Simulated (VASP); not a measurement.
The system is Ga2AsP.

```
P Ga As
1.0
     3.93133    0.00000    0.00000
     0.00000    3.93133    0.00000
     0.00000    0.00000    5.55318
P Ga As
1 2 1
Cartesian
  0.0000 0.0000 0.0000
  0.0000 1.9657 4.2122
  1.9657 0.0000 1.3410
  1.9657 1.9657 2.7766
```

Base run:

* Program: VASP 6.6.1
* Functional: PBE
* Potentials or basis: VASP PAW PBE potentials, release 64 (P, Ga_d, As)
* Cutoff: 500 eV
* k mesh: 4 × 4 × 4
* Occupations: gaussian, width 0.01 eV
* Spin: no spin polarisation

Its results: band gap on the k mesh 1.08 eV; pressure 2.8 GPa; largest force 0.068 eV/Å.

Q: After a change of settings the same cell gave: band gap on the k mesh 1.55 eV; pressure 0.1 GPa; largest force 0.023 eV/Å. Which change was it?
A. occupations from gaussian, width 0.01 eV to methfessel-paxton, width 0.05 eV
B. functional from PBE to r2SCAN; cutoff from 500 eV to 550 eV
C. k mesh from 4 × 4 × 4, through Γ to 4 × 4 × 4, shifted
D. k mesh from 4 × 4 × 4 to 2 × 2 × 2

A: B.

Caveats: the PAW data sets were made with another functional, which shifts forces and pressure a little (at least some runs).

Time and hardware: 9 timed runs behind this (inputs of 4 atoms) needed 15 s to 19 min of wall time each (median 32 s), on one MPI rank of Intel Xeon Platinum 8259CL (Skylake/Cascade Lake). For example: PBE single point (6 runs), 15 to 34 s each; r2SCAN single point, 2 min. This isn't a like-for-like benchmark. The hosts were shared, so the times are rough.
